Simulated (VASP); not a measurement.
# SiHC: relaxation of cell and atoms with PBE

The system is SiHC.

```
Si H C
1.0
     3.12869    0.00000    0.00000
    -1.56434    2.70952    0.00000
     0.00000    0.00000    7.34995
Si H C
2 2 2
Direct
  0.00000 0.00000 0.04733
  0.00000 0.00000 0.54733
  0.66667 0.33333 0.82046
  0.33333 0.66667 0.32046
  0.66667 0.33333 0.97685
  0.33333 0.66667 0.47685
```

The cell was built from a structure type or drawn by symmetry, and may not be a known phase.

```
Program                : VASP 6.6.1
Task                   : relaxation of cell and atoms
Functional             : PBE
Potentials or basis    : VASP PAW PBE potentials, release 64 (Si, H, C)
Cutoff                 : 600 eV
k mesh                 : 12 × 12 × 6
Occupations            : gaussian, width 0.1 eV
Spin                   : no spin polarisation
Dipole correction      : no
Further INCAR settings : ALGO = Normal; EDIFF = 1e-07; IBRION = 2; EDIFFG = -0.01; NSW = 100; ISIF = 3
```

| Quantity | Value |
| --- | --- |
| Relaxed volume | 10.36 Å³/atom |
| Relaxed cell | a = 3.138 Å, b = 3.138 Å, c = 7.286 Å, α = 90.00°, β = 90.00°, γ = 120.00° |
| Space group after relaxing (to 0.1 Å) | P6_3mc (No. 186) |
| Energy gained by relaxing | 0.4 meV/atom |
| Ionic steps | 12 |
| Pressure after relaxing | 0.0 GPa |
| Band gap on the k mesh | zero (bands 9 and 10 overlap by 1.04 eV) |

Step by step:
```
step  energy change (eV)  largest force (eV/Å)  pressure (GPa)  volume (Å³)
   1              0.0000                0.1159            0.25        62.31
   2             -0.0003                0.2127            0.16        62.46
   3             -0.0013                0.0587            0.20        62.39
   4             -0.0018                0.0163           -0.15        62.51
   5             -0.0018                0.0132           -0.21        62.53
   6             -0.0019                0.0120           -0.06        62.45
   7             -0.0019                0.0157           -0.03        62.43
   8             -0.0019                0.0143           -0.02        62.40
   9             -0.0020                0.0138           -0.01        62.28
  10             -0.0020                0.0338            0.02        62.06
  11             -0.0021                0.0236            0.01        62.17
  12             -0.0021                0.0006            0.03        62.14
```

Final structure:
```xyz
6
Lattice="3.1382 0.0000 0.0000 -1.5691 2.7178 0.0000 0.0000 0.0000 7.2861" Properties=species:S:1:pos:R:3 pbc="T T T"
Si    0.0000    0.0000    0.3453
Si    0.0000    0.0000    3.9884
H     1.5691    0.9059    5.9761
H     0.0000    1.8119    2.3330
C     1.5691    0.9059    7.1188
C     0.0000    1.8119    3.4758
```

Levels at points of the mesh, in eV from the Fermi level:
| k point | band 7 | band 8 | band 9 | band 10 | band 11 | band 12 |
| --- | --- | --- | --- | --- | --- | --- |
| (0.00, 0.00, 0.00) | -2.16 | -2.16 | -1.81 | 2.21 | 3.62 | 3.84 |
| (0.50, 0.00, 0.00) | -3.83 | -3.60 | -0.89 | 0.92 | 2.10 | 2.32 |
| (0.00, 0.00, 0.50) | -2.17 | -2.17 | 0.42 | 0.42 | 3.66 | 3.66 |
| (0.50, 0.00, 0.50) | -3.72 | -3.72 | -0.58 | -0.58 | 2.70 | 2.70 |

Wall time 17 min on 1 thread of AMD EPYC 7R13, with other jobs on the host, peak memory 0.23 GiB.
